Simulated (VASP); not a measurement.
# AlGaN2 (P1) in VASP: single point with LDA

Aim: the single point of AlGaN2 with LDA.

Program: VASP 6.6.1. These are calculated values, not measurements. Logs are shortened: lines on timing, memory, paths and dates and some standing lists are left out, and cuts for length are marked.

### Step 1. The cell of the first run

The typed cell holds 4 atoms: a = 3.058 Å, b = 2.938 Å, c = 4.504 Å, α = 90.54°, β = 86.79°, γ = 91.14°.

### Step 2. Single point, LDA (atoms moved at random and the cell strained at random)

INCAR

```
PREC = Accurate
ENCUT = 600
EDIFF = 1E-6
ISMEAR = 0
SIGMA = 0.05
LREAL = False
LASPH = True
NELM = 120
ALGO = Normal
ISIF = 2
LWAVE = False
LCHARG = False
NBANDS = 21
GGA_COMPAT = False
```

KPOINTS

```
regular mesh
0
Gamma
  8 8 6
```

POSCAR

```
AlGaN2
1.0
    3.0564971236     -0.0296150272      0.0875760283
   -0.0296150272      2.9376656109     -0.0140469546
    0.1232510172     -0.0197691249      4.5026660037
Al Ga N
1 1 2
Direct
    0.4794837295      0.5850866136      0.4979772824
   -0.0060294794      0.0077637205     -0.0198076390
    0.5347445952      0.0426978606      0.7543656016
   -0.0081988452      0.3644518053      0.2674647550
```

Potentials or basis: VASP PAW LDA potentials, release 64 (Al, Ga_d, N).

On the command line:

```sh
$ cat potpaw_LDA.64/Al/POTCAR potpaw_LDA.64/Ga_d/POTCAR potpaw_LDA.64/N/POTCAR > POTCAR
$ mpirun -np 1 vasp_std > vasp.out
```

OUTCAR:

```text
PREC = Accurate
   ENCUT = 600
   EDIFF = 1E-6
   ISMEAR = 0
   LREAL = False
   LASPH = True
   NELM = 120
   ISIF = 2

 ion  position               nearest neighbor table
   1  0.479  0.585  0.498-   3 1.78   4 1.95   4 1.96   3 1.99   2 2.85   2 3.00   2 3.00   2 3.07
                             2 3.11
   2  0.994  0.008  0.980-   4 1.66   3 1.78   3 1.89   4 2.30   1 2.85   1 3.00   1 3.00   1 3.07
                             1 3.11
   3  0.535  0.043  0.754-   1 1.78   2 1.78   2 1.89   1 1.99
   4  0.992  0.364  0.267-   2 1.66   1 1.95   1 1.96   2 2.30

  LATTYP: Found a triclinic cell.
 ALAT       =     3.0578949094
 B/A-ratio  =     1.4730381756
 C/A-ratio  =     0.9607421291
 COS(alpha) =     0.0094439438
 COS(beta)  =     0.0198970162
 COS(gamma) =     0.0560207029

  Lattice vectors:

 A1 = (   3.0564971236,  -0.0296150272,   0.0875760283)
 A2 = (   0.1232510172,  -0.0197691249,   4.5026660037)
 A3 = (   0.0296150272,  -2.9376656109,   0.0140469546)

Analysis of symmetry for initial positions (statically):
=====================================================================
 Subroutine PRICEL returns:
 Original cell was already a primitive cell.

 Routine SETGRP: Setting up the symmetry group for a
 triclinic supercell.

 Subroutine GETGRP returns: Found  1 space group operations
 (whereof  1 operations were pure point group operations)
 out of a pool of  2 trial point group operations.

The static configuration has the point symmetry C_1 .

Analysis of symmetry for dynamics (positions and initial velocities):
=====================================================================
 Subroutine PRICEL returns:
 Original cell was already a primitive cell.

 Routine SETGRP: Setting up the symmetry group for a
 triclinic supercell.

 Subroutine GETGRP returns: Found  1 space group operations
 (whereof  1 operations were pure point group operations)
 out of a pool of  2 trial point group operations.

The dynamic configuration has the point symmetry C_1 .

 Subroutine INISYM returns: Found  1 space group operations
 (whereof  1 operations are pure point group operations),
 and found     1 'primitive' translations

----------------------------------------------------------------------------------------

                                     Primitive cell

  volume of cell :      40.3929

  direct lattice vectors                    reciprocal lattice vectors
     3.056497124 -0.029615027  0.087576028     0.327459897  0.003258378 -0.008949220
    -0.029615027  2.937665611 -0.014046955     0.003258378  0.340445909  0.001405549
     0.123251017 -0.019769125  4.502666004    -0.006358870  0.000998713  0.222269091

  length of vectors
     3.057894909  2.937848466  4.504395939     0.327598367  0.340464403  0.222362276

  position of ions in fractional coordinates (direct lattice)
     0.479483729  0.585086614  0.497977282
     0.993970521  0.007763721  0.980192361
     0.534744595  0.042697861  0.754365602
     0.991801155  0.364451805  0.267464755

  ion indices of the primitive-cell ions
   primitive index   ion index
                 1           1
                 2           2
                 3           3
                 4           4

----------------------------------------------------------------------------------------

 KPOINTS: regular mesh

Automatic generation of k-mesh.
 Grid dimensions read from file:
 generate k-points for:    8    8    6

 Generating k-lattice:

  Cartesian coordinates                     Fractional coordinates (reciprocal lattice)
     0.040932487  0.000407297 -0.001118653     0.125000000 -0.000000000 -0.000000000
     0.000407297  0.042555739  0.000175694     0.000000000  0.125000000 -0.000000000
    -0.001059812  0.000166452  0.037044849     0.000000000  0.000000000  0.166666667

  Length of vectors
     0.040949796  0.042558050  0.037060379

  Shift w.r.t. Gamma in fractional coordinates (k-lattice)
     0.000000000  0.000000000  0.000000000

 Subroutine IBZKPT returns following result:
 ===========================================

 Found    196 irreducible k-points:

 Following reciprocal coordinates:
            Coordinates               Weight
  0.000000  0.000000  0.000000      1.000000
  0.125000 -0.000000 -0.000000      2.000000
  0.250000 -0.000000 -0.000000      2.000000
  0.375000  0.000000  0.000000      2.000000
  0.500000 -0.000000 -0.000000      1.000000
 -0.000000  0.125000  0.000000      2.000000
[... 16 lines left out ...]
  0.125000  0.375000  0.000000      2.000000
  0.250000  0.375000  0.000000      2.000000
 [... further k-points ...]
   k-points           NKPTS =    196   k-points in BZ     NKDIM =    196   number of bands    NBANDS=     21
   number of dos      NEDOS =    301   number of ions     NIONS =      4
   total plane-waves  NPLWV =  20736
   dimension x,y,z NGX =    24 NGY =   24 NGZ =   36
   dimension x,y,z NGXF=    48 NGYF=   48 NGZF=   72
   ions per type =               1   1   2
   NGX,Y,Z   is equivalent  to a cutoff of  13.05, 13.58, 13.29 a.u.
   NGXF,Y,Z  is equivalent  to a cutoff of  26.10, 27.16, 26.57 a.u.
 SYSTEM =  unknown system
   PREC   = accura    normal or accurate (medium, high low for compatibility)
   ISTART =      0    job   : 0-new  1-cont  2-samecut
   ICHARG =      2    charge: 1-file 2-atom 10-const
   ISPIN  =      1    spin polarized calculation?
   LNONCOLLINEAR =      F non collinear calculations
   LSORBIT =      F    spin-orbit coupling
   LASPH  =      T    aspherical Exc in radial PAW
   ENCUT  =  600.0 eV  44.10 Ry    6.64 a.u.   6.11  5.87  9.00*2*pi/ulx,y,z
   NELM   =    120;   NELMIN=  2; NELMDL= -5     # of ELM steps
   EDIFF  = 0.1E-05   stopping-criterion for ELM
   LREAL  =      F    real-space projection
   EDIFFG = 0.1E-04   stopping-criterion for IOM
   NSW    =      0    number of steps for IOM
   IBRION =     -1    ionic relax: 0-MD 1-quasi-New 2-CG
   NFREE  =      0    steps in history (QN), initial steepest desc. (CG)
   ISIF   =      2    stress and relaxation
   ISYM   =      2    0-nonsym 1-usesym 2-fastsym
   POTIM  = 0.5000    time-step for ionic-motion
   TEBEG  =    0.0;   TEEND  =   0.0 temperature during run
   PSTRESS=    0.0 pullay stress
   NELECT =      26.0000    total number of electrons
   NUPDOWN=      -1.0000    fix difference up-down
   EMIN   =  10.00;   EMAX   =-10.00  energy-range for DOS
   EFERMI =   0.00;   METHOD = LEGACY
   ISMEAR =     0;   SIGMA  =   0.05  broadening in eV -4-tet -1-fermi 0-gaus
   EFERMI_NEDOS =   21; number of points for ismear=-14 and -15
   IALGO  =     38    algorithm
   IMIX   =      4    mixing-type and parameters
     AMIX     =   0.40;   BMIX     =  1.00
     AMIX_MAG =   1.60;   BMIX_MAG =  1.00
  volume/ion in A,a.u.               =      10.10        68.15
  Fermi-wavevector in a.u.,A,eV,Ry     =   1.413506  2.671139 27.184430  1.997999
  Thomas-Fermi vector in A             =   2.535145
   LORBIT       =      0    0 simple, 1 ext, 2 COOP (PROOUT), +10 PAW based schemes
   GGA     = CA    functional components
   LHFCALC =     F    Hartree Fock is set to
   AEXX    =    0.0000 exact exchange contribution
   IVDW    =     0    specifies the selected vdW correction
   LEPSILON=     F    determine dielectric tensor
   LRPA    =     F    only Hartree local field effects (RPA)
 non-spin polarized calculation
 Gauss-broadening in eV      SIGMA  =   0.05
  energy-cutoff  :      600.00
  volume of cell :       40.39
 maximum number of plane-waves:      1367
   NGX = 13   NGY = 11   NGZ = 17

 number of electron      26.0000000 magnetization

 Free energy of the ion-electron system (eV)
  ---------------------------------------------------
  ext. energy  EPLUGINS =         0.00000000
  ---------------------------------------------------
  free energy    TOTEN  =       -28.12268025 eV

  energy without entropy =      -28.12268025  energy(sigma->0) =      -28.12268025

 E-fermi :   7.5203     XC(G=0): -12.1308

 val. band max:        7.2790454250   @ k =   0.0000   0.0000   0.0000
 cond. band min:       8.9687373654   @ k =   0.5000   0.5000  -0.0000
 fundamental gap:      1.6896919403
 Fermi energy:         7.5203482180

 k-point     1 :       0.0000    0.0000    0.0000
  band No.  band energies     occupation
      1      -9.8954      2.00000
      2      -8.3558      2.00000
      3      -6.9791      2.00000
      4      -6.9382      2.00000
      5      -6.8451      2.00000
      6      -6.6701      2.00000
[... 13 lines left out ...]
     20      20.9805      0.00000
     21      21.8912      0.00000

 k-point     2 :       0.1250   -0.0000   -0.0000
  band No.  band energies     occupation
      1      -9.7528      2.00000
      2      -8.3498      2.00000
      3      -7.0252      2.00000
      4      -6.8760      2.00000
      5      -6.8279      2.00000
      6      -6.6854      2.00000
[... 13 lines left out ...]
     20      20.6480      0.00000
     21      21.7527      0.00000

 k-point     3 :       0.2500   -0.0000   -0.0000
  band No.  band energies     occupation
      1      -9.3785      2.00000
      2      -8.3476      2.00000
      3      -7.0535      2.00000
      4      -6.7924      2.00000
      5      -6.7419      2.00000
      6      -6.7052      2.00000
[... 13 lines left out ...]
     20      20.4435      0.00000
     21      21.5556      0.00000

 k-point     4 :       0.3750    0.0000    0.0000
  band No.  band energies     occupation
      1      -8.9500      2.00000
      2      -8.3745      2.00000
      3      -7.0465      2.00000
      4      -6.7648      2.00000
      5      -6.7467      2.00000
      6      -6.3795      2.00000
[... 13 lines left out ...]
     20      20.3876      0.00000
     21      21.0819      0.00000

 k-point     5 :       0.5000   -0.0000   -0.0000
  band No.  band energies     occupation
      1      -8.7417      2.00000
      2      -8.4116      2.00000
      3      -7.0389      2.00000
      4      -6.7770      2.00000
      5      -6.7310      2.00000
      6      -5.8231      2.00000
[... 13 lines left out ...]
     20      20.1576      0.00000
     21      20.8011      0.00000

 k-point     6 :      -0.0000    0.1250    0.0000
  band No.  band energies     occupation
      1      -9.7490      2.00000
      2      -8.3499      2.00000
      3      -6.9744      2.00000
      4      -6.9033      2.00000
      5      -6.8404      2.00000
      6      -6.6863      2.00000
[... 13 lines left out ...]
     20      20.4639      0.00000
     21      21.1567      0.00000

 k-point     7 :       0.1250    0.1250   -0.0000
  band No.  band energies     occupation
      1      -9.6063      2.00000
      2      -8.3444      2.00000
      3      -7.0072      2.00000
      4      -6.8676      2.00000
      5      -6.8062      2.00000
      6      -6.6978      2.00000
[... 13 lines left out ...]
     20      19.6087      0.00000
     21      20.8682      0.00000
[... 291 lines left out ...]
      1      -8.9644      2.00000
      2      -8.2944      2.00000
      3      -6.9626      2.00000
      4      -6.8242      2.00000
      5      -6.8122      2.00000
      6      -6.4692      2.00000
[... 13 lines left out ...]
     20      19.0178      0.00000
     21      19.8760      0.00000

 k-point    21 :      -0.1250    0.2500    0.0000
  band No.  band energies     occupation
      1      -9.2561      2.00000
      2      -8.3234      2.00000
      3      -6.9737      2.00000
      4      -6.8722      2.00000
      5      -6.7619      2.00000
      6      -6.6324      2.00000
[... 13 lines left out ...]
     20      18.6249      0.00000
     21      19.7540      0.00000

 k-point    22 :       0.0000    0.3750    0.0000
  band No.  band energies     occupation
      1      -8.9376      2.00000
      2      -8.3510      2.00000
      3      -6.9546      2.00000
      4      -6.8745      2.00000
      5      -6.7630      2.00000
      6      -6.3656      2.00000
[... 13 lines left out ...]
     20      19.1767      0.00000
     21      20.0635      0.00000

 k-point    23 :       0.1250    0.3750    0.0000
  band No.  band energies     occupation
      1      -8.8379      2.00000
      2      -8.3336      2.00000
      3      -6.9541      2.00000
      4      -6.8577      2.00000
      5      -6.7939      2.00000
      6      -6.2924      2.00000
[... 13 lines left out ...]
     20      19.1321      0.00000
     21      20.2916      0.00000

 k-point    24 :       0.2500    0.3750    0.0000
  band No.  band energies     occupation
      1      -8.6198      2.00000
      2      -8.2919      2.00000
      3      -6.9167      2.00000
      4      -6.8620      2.00000
      5      -6.8135      2.00000
      6      -6.0758      2.00000
[... 13 lines left out ...]
     20      20.0145      0.00000
     21      20.7207      0.00000

 [... further k-points ...]
[... 5 lines left out ...]
  --------------------------------------------------------------------------------------
  -------------------------------------------------------------------------------------
  Total        2.4886104      5.1325644      8.5604216      0.4880865      5.7908070     -1.0565900
  in kB       98.7103382    203.5823561    339.5477696     19.3598750    229.6914456    -41.9094738
  external PRESSURE =     213.9468213 kB  Pullay stress =       0.0000000 kB

 VOLUME and BASIS-vectors are now :
 -----------------------------------------------------------------------------
  energy-cutoff  :      600.00
  volume of cell :       40.39
      direct lattice vectors                 reciprocal lattice vectors
     3.056497124 -0.029615027  0.087576028     0.327459897  0.003258378 -0.008949220
    -0.029615027  2.937665611 -0.014046955     0.003258378  0.340445909  0.001405549
     0.123251017 -0.019769125  4.502666004    -0.006358870  0.000998713  0.222269091

 POSITION                                       TOTAL-FORCE (eV/Angst)
 -----------------------------------------------------------------------------------
      1.50959      1.69474      2.27600         0.592527     -3.309015     -1.767327
      3.15865     -0.02601      4.50042         1.295267     -3.731327     -1.760057
      1.72616      0.09468      3.44289        -2.140608      0.462811     -1.356538
      3.05361      1.03598      1.28604         0.252815      6.577531      4.883922
 -----------------------------------------------------------------------------------
    total drift:                                0.000249      0.000760     -0.000146

  FREE ENERGIE OF THE ION-ELECTRON SYSTEM (eV)
  ---------------------------------------------------
  free  energy   TOTEN  =       -28.1226802540 eV

  energy  without entropy=      -28.1226802540  energy(sigma->0) =      -28.12268025
```

Wall time 91 s (1 thread of Intel Xeon 6975P-C, shared host); peak memory 0.3 GiB.

What came out:

| Quantity | Value |
| --- | --- |
| Free energy | -28.1227 eV |
| Pressure | 21.4 GPa |
| Largest force | 8.196 eV/Å |
| Band gap on the k mesh | 1.69 eV, indirect (least direct gap 1.77 eV) |

Forces in eV/Å, atoms in the order of the input:
```
Al   0.593 -3.309 -1.767
Ga   1.295 -3.731 -1.760
N   -2.141  0.463 -1.357
N    0.253  6.578  4.884
```

Caveat: the cell differs from its parent crystal (atoms moved at random and the cell strained at random); forces of over 1 eV/Å act on the atoms, so gaps and moduli don't describe the material at rest.
